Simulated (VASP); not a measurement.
Input of a VASP 6.6.1 run:

The input INCAR:

```
PREC = Accurate ; ENCUT = 500
EDIFF = 1E-6 ; ISMEAR = 0
SIGMA = 0.2 ; LREAL = F
LASPH = T ; NELM = 120
ALGO = Normal ; ISIF = 2
LWAVE = F ; LCHARG = T
GGA = PE ; LELF = T
LVHAR = T ; NBANDS = 48
GGA_COMPAT = F
```

Contents of KPOINTS:

```
regular mesh
0
Gamma
  2 4 4
```

The input POSCAR:

```
Zr4InAs3
1.0
    5.8623037578      0.0000000000      0.0000000000
    0.0000000000      4.2506492794      3.4408437908
    0.0000000000     -4.2506492794      3.4408437908
Zr In As
4 1 3
Direct
    0.0000000000      0.5214755648      0.1319999859
    0.0000000000      0.1319999859      0.5214755648
    0.7457081363      0.6516683712      0.6516683712
    0.2542918637      0.6516683712      0.6516683712
    0.5000000000      1.0657087321      1.0657087321
    0.5000000000      0.5672599080      0.1528753352
    0.5000000000      0.1528753352      0.5672599080
    0.0000000000      0.9921548815      0.9921548815
```

Potentials or basis: VASP PAW PBE potentials, release 64 (Zr_sv, In_d, As).

Command:

```console
$ cat potpaw_PBE.64/Zr_sv/POTCAR potpaw_PBE.64/In_d/POTCAR potpaw_PBE.64/As/POTCAR > POTCAR
$ mpirun -np 1 vasp_std > vasp.out
```

(1) Estimate the pressure.

(2) Predict the band gap on the k mesh.

(3) Predict the largest force.

## Answers

(1) 0.3 GPa.

(2) zero (bands 38 and 39 overlap by 0.52 eV).

(3) 0.051 eV/Å.

Caveat: the k points lie up to 0.54 Å⁻¹ apart, too coarse for converged energies and pressures of a metal; spin-orbit coupling is left out, which moves the levels of the heavy elements.

Run time: the PBE single point behind this (8 atoms in its input) took 3.3 min on one MPI rank of Intel Xeon (Emerald Rapids). The host was shared, so the time is rough.
